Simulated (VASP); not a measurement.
Set up this calculation in VASP 6.6.1, as the native input.

| Item | Value |
| --- | --- |
| Task | single point |
| Functional | PBE |
| Potentials or basis | VASP PAW PBE potentials, release 64 (Mg, Si) |
| Cutoff | 600 eV |
| k mesh | 6 × 6 × 6 |
| Occupations | gaussian, width 0.01 eV |
| Spin | no spin polarisation |
| Dipole correction | no |
| Further INCAR settings | ALGO = Normal; EDIFF = 1e-06; NBANDS = 11; ISYM = 0 |

The structure of Mg2Si lies in POSCAR:

```
Mg2Si
1.0
    0.0000000000      3.1689705500      3.1689705500
    3.1689705500      0.0000000000      3.1689705500
    3.1689705500      3.1689705500      0.0000000000
Mg Si
2 1
Direct
    0.2500000000      0.2500000000      0.2500000000
    0.7500000000      0.7500000000      0.7500000000
    0.0000000000      0.0000000000      0.0000000000
```

These files were run (other wordings do the same):

INCAR

```
ALGO = Normal ; EDIFF = 1E-6
ENCUT = 600 ; GGA = PE
GGA_COMPAT = False ; ISIF = 2
ISMEAR = 0 ; ISYM = 0
LASPH = True ; LCHARG = False
LREAL = False ; LWAVE = False
NBANDS = 11 ; NELM = 120
PREC = Accurate ; SIGMA = 0.01
```

KPOINTS

```
k-points
0
Gamma
  6 6 6
```

Potentials or basis: VASP PAW PBE potentials, release 64 (Mg, Si).

Launch:

```console
$ cat potpaw_PBE.64/Mg/POTCAR potpaw_PBE.64/Si/POTCAR > POTCAR
$ mpirun -np 1 vasp_std > vasp.out
```

It gave:

```
Pressure               : 0.6 GPa
Band gap on the k mesh : 0.19 eV (least direct gap 1.91 eV)
```

Caveat: semilocal functionals underestimate gaps, and a narrow one can read as zero.

Run time: 66 s on 1 thread of Intel Xeon 8259CL, with other jobs on the host, peak memory 0.27 GiB.
